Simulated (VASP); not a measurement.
Wanted: the native input for a VASP 6.6.1 run.

```
Task                   : relaxation of cell and atoms
Functional             : PBE
Potentials or basis    : VASP PAW PBE potentials, release 64 (Nb_sv)
Cutoff                 : 600 eV
k mesh                 : 24 × 24 × 24
Occupations            : gaussian, width 0.1 eV
Spin                   : no spin polarisation
Dipole correction      : no
Further INCAR settings : ALGO = Normal; EDIFF = 1e-07; IBRION = 2; EDIFFG = -0.01; NSW = 100; ISIF = 3
```

The structure of Nb lies in POSCAR:

```
Nb
1.0
   -1.6564922842      1.6564922842      1.6564922842
    1.6564922842     -1.6564922842      1.6564922842
    1.6564922842      1.6564922842     -1.6564922842
Nb
1
Direct
    0.0000000000      0.0000000000      0.0000000000
```

The cell was generated, and may not be a known phase.

The input as run:

INCAR

```
PREC = Accurate
ENCUT = 600
EDIFF = 1E-7
ISMEAR = 0
SIGMA = 0.1
LREAL = False
LASPH = True
NELM = 60
ALGO = Normal
ISIF = 3
LWAVE = False
LCHARG = False
GGA = PE
IBRION = 2
NSW = 100
EDIFFG = -0.01
```

KPOINTS

```
Automatic mesh
0
Gamma
  24 24 24
```

Potentials or basis: VASP PAW PBE potentials, release 64 (Nb_sv).

Command:

```console
$ cat potpaw_PBE.64/Nb_sv/POTCAR > POTCAR
$ mpirun -np 1 vasp_std > vasp.out
```

Results of the run:

```yaml
Relaxed_volume: 18.10 Å³/atom
Relaxed_cell: a = 2.865 Å, b = 2.865 Å, c = 2.865 Å, α = 109.47°, β = 109.47°, γ = 109.47°
Space_group_after_relaxing_to_0.1_Å: Im-3m (No. 229)
Energy_gained_by_relaxing: 0.2 meV/atom
Ionic_steps: 3
Pressure_after_relaxing: 0.0 GPa
Band_gap_on_the_k_mesh: zero (an odd number of electrons rules out a gap without spin polarisation)
```

Wall time 78 s on 1 thread of Intel(R) Xeon(R) Platinum 8488C (Sapphire Rapids), on a shared host, peak memory 0.23 GiB.
